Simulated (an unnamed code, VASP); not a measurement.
## In3GaN4 in VASP and in the unnamed code

```
In Ga N
1.0
     3.49288    0.00000    0.00000
    -1.74644    3.02492    0.00000
     0.00000    0.00000   11.35486
In Ga N
3 1 4
Direct
  0.00000 0.00000 0.74955
  0.33333 0.66667 0.00844
  0.33333 0.66667 0.49052
  0.00000 0.00000 0.24674
  0.00000 0.00000 0.07472
  0.00000 0.00000 0.55810
  0.33333 0.66667 0.29641
  0.33333 0.66667 0.81631
```

Alike in both runs: task single point; functional PBEsol; k mesh 6 × 6 × 2; occupations gaussian, width 0.1 eV; no spin polarisation.

|  | VASP | unnamed code |
| --- | --- | --- |
| version | VASP 6.6.1 | unnamed code |
| potentials or method | VASP PAW PBE potentials, release 64 (In_d, Ga_d, N) | scalar-relativistic, plane waves, PAW |
| plane-wave cutoff (eV) | 600 | 420 |
| valence electrons in the cell | 72 | 72 |

```tsv
	VASP	unnamed code	unnamed code less VASP
gap on the k mesh at the Fermi level (eV)	none	none	-
pressure (GPa)	-4.8	-4.9	-0.06
traceless stress, the component that is largest in VASP (GPa)	0.09	0.12	+0.029
rms of the force components (eV/Å)	0.024	0.022	-0.0021
```

VASP's potentials were made for PBE, not for PBEsol. Atom by atom the forces differ by 0.007 eV/Å (rms over components). A gap of «none» marks a metal or a gap that the smearing closes.

Cost of the runs:

- unnamed code: 3.4 s of wall time on 2 threads of an Arm Neoverse V2, started by `dft run input.yaml --threads 2 --pin off --max-ram 5120MiB --backend cpu --events-out ev --progress --plain --runs-dir out`.

Each time is that of a single run on a shared host, so it is rough. A time includes anything else that the run computed. The unnamed code was a development build.
